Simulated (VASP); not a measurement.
A run of VASP 6.6.1 is set up as follows.

Contents of INCAR:

```
SYSTEM = MgF2
PREC = Accurate
ENCUT = 600
EDIFF = 1E-6
ISMEAR = 0
SIGMA = 0.15
LREAL = .FALSE.
LASPH = .TRUE.
NELM = 120
ALGO = Normal
ISIF = 2
LWAVE = .FALSE.
LCHARG = .TRUE.
GGA = PE
LELF = .TRUE.
LVHAR = .TRUE.
NBANDS = 15
GGA_COMPAT = .FALSE.
```

KPOINTS

```
Automatic mesh
0
G
  5 5 3
  0 0 0
```

The input POSCAR:

```
MgF2
1.0
    3.7860309384      0.0000000000      0.0000000000
   -1.8930154692      3.2787989722      0.0000000000
    0.0000000000      0.0000000000      4.4990955656
Mg F
1 2
Direct
    0.0000000000      0.0000000000      0.0000000000
    0.3333333333      0.6666666667      0.0000000000
    0.6666666667      0.3333333333      0.0000000000
```

Potentials or basis: VASP PAW PBE potentials, release 64 (Mg, F).

Launch:

```bash
$ cat potpaw_PBE.64/Mg/POTCAR potpaw_PBE.64/F/POTCAR > POTCAR
$ mpirun -np 1 vasp_std > vasp.out
```

(1) What does it give for the pressure?

(2) Estimate the band gap on the k mesh.

Results:

(1) -0.2 GPa.

(2) 2.37 eV, indirect (least direct gap 3.39 eV).

Caveat: the k points lie up to 0.47 Å⁻¹ apart.

The PBE single point behind this (3 atoms in its input) needed 19 s of wall time on one MPI rank of Intel Xeon Platinum 8375C (Ice Lake). The host was shared with other jobs.
